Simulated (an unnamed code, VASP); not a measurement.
One calculation of YAs, two programs

```
Y As
1.0
     4.68548    0.00000    0.00000
    -2.34274    4.05775    0.00000
     0.00000    0.00000   24.60000
Y As
1 1
Direct
  0.33333 0.66667 0.33331
  0.66667 0.33333 0.33335
```

Alike in both runs: task single point; functional HF; k mesh 6 × 6 × 1; no spin polarisation.

|  | VASP | unnamed code |
| --- | --- | --- |
| version | VASP 6.6.1 | unnamed code |
| potentials or method | VASP PAW PBE potentials, release 64 (Y_sv, As) | plane waves, PAW |
| plane-wave cutoff (eV) | 400 | 420 |
| occupations | gaussian, width 0.01 eV | fixed |
| valence electrons in the cell | 16 | 26 |

The unnamed code gave:

* gap on the k mesh at the Fermi level (eV): 7.02

**Question.** Estimate VASP's values.

**Answer.** gap on the k mesh at the Fermi level (eV): 7.01.

VASP's potentials were made for PBE, not for HF. VASP's potentials hold 16 valence electrons a cell and the unnamed code's 26, so a difference there can come from the potentials and not from the codes. The unnamed code's warnings: stress exchange threshold loose, stress scf threshold loose.

Cost of the runs:

- unnamed code: 49 s of wall time on 1 NVIDIA H100 GPU, with 2 threads of an AMD EPYC 7R13 (Zen 3).

Each time is that of a single run on a shared host, so it is rough. A time includes anything else that the run computed. The unnamed code was a development build. These times show the scale of the cost.
